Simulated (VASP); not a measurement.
Wanted: the native input for a VASP 6.6.1 run.

- Task: single point
- Functional: r2SCAN
- Potentials or basis: VASP PAW PBE potentials, release 64 (Sr_sv, Ba_sv, Ti_sv, O)
- Cutoff: 660 eV
- k mesh: 4 × 4 × 4
- Occupations: gaussian, width 0.1 eV
- Spin: no spin polarisation
- Dipole correction: no
- Further INCAR settings: ALGO = Normal; EDIFF = 1e-06; NBANDS = 51

The system is BaSrTi2O6.

```
Sr Ba Ti O
1.0
    -3.94451    0.00000    0.00000
     0.00000    3.94451    4.05550
     0.00000    3.94451   -4.05550
Sr Ba Ti O
1 1 2 6
Direct
  0.50000 0.04127 0.45873
  0.50000 0.54127 0.95873
  0.00000 0.05002 0.94998
  0.00000 0.55002 0.44998
  0.00000 0.28211 0.21789
  0.00000 0.78211 0.71789
  0.50000 0.03211 0.96789
  0.50000 0.53211 0.46789
  0.00000 0.27449 0.72551
  0.00000 0.77449 0.22551
```

One way to write it, as run:

POSCAR

```
BaSrTi2O6
1.0
   -3.9445116300      0.0000000000      0.0000000000
    0.0000000000      3.9445116300      4.0554972500
    0.0000000000      3.9445116300     -4.0554972500
Sr Ba Ti O
1 1 2 6
Direct
    0.5000000000      0.0412707300      0.4587292700
    0.5000000000      0.5412707300      0.9587292700
    0.0000000000      0.0500213500      0.9499786500
    0.0000000000      0.5500213500      0.4499786500
    0.0000000000      0.2821102700      0.2178897300
    0.0000000000      0.7821102700      0.7178897300
    0.5000000000      0.0321102700      0.9678897300
    0.5000000000      0.5321102700      0.4678897300
    0.0000000000      0.2744858800      0.7255141200
    0.0000000000      0.7744858800      0.2255141200
```

INCAR.step1

```
SYSTEM = BaSrTi2O6
PREC = Accurate
ENCUT = 660
ISMEAR = 0
SIGMA = 0.1
LREAL = .False.
LASPH = .True.
NELM = 120
NBANDS = 51
GGA = PE
ALGO = Normal
EDIFF = 1E-5
LWAVE = .True.
LCHARG = .False.
GGA_COMPAT = .False.
```

INCAR.step2

```
SYSTEM = BaSrTi2O6
PREC = Accurate
ENCUT = 660
EDIFF = 1E-6
ISMEAR = 0
SIGMA = 0.1
LREAL = .False.
LASPH = .True.
NELM = 120
ALGO = Normal
ISIF = 2
LWAVE = .False.
LCHARG = .True.
METAGGA = R2SCAN
LMIXTAU = .True.
LELF = .True.
LVHAR = .True.
NBANDS = 51
ISTART = 1
GGA_COMPAT = .False.
```

KPOINTS

```
regular mesh
0
Gamma
  4 4 4
  0 0 0
```

Potentials or basis: VASP PAW PBE potentials, release 64 (Sr_sv, Ba_sv, Ti_sv, O).

The run is started by

```bash
$ cat potpaw_PBE.64/Sr_sv/POTCAR potpaw_PBE.64/Ba_sv/POTCAR potpaw_PBE.64/Ti_sv/POTCAR potpaw_PBE.64/O/POTCAR > POTCAR
$ cp INCAR.step1 INCAR
$ mpirun -np 1 vasp_std > vasp.out
$ cp INCAR.step2 INCAR
$ mpirun -np 1 vasp_std > vasp.out
```

It gave:

The pressure is 0.1 GPa. The largest force is 0.647 eV/Å and the band gap on the k mesh is 2.24 eV (least direct gap 2.61 eV).

Caveat: the PAW data sets were made with another functional, which shifts forces and pressure a little; spin-orbit coupling is left out, which moves the levels of the heavy elements.

Run time: 20 min on 1 thread of Oxide Virtual Turin-like Processor, on a shared host, peak memory 0.4 GiB.
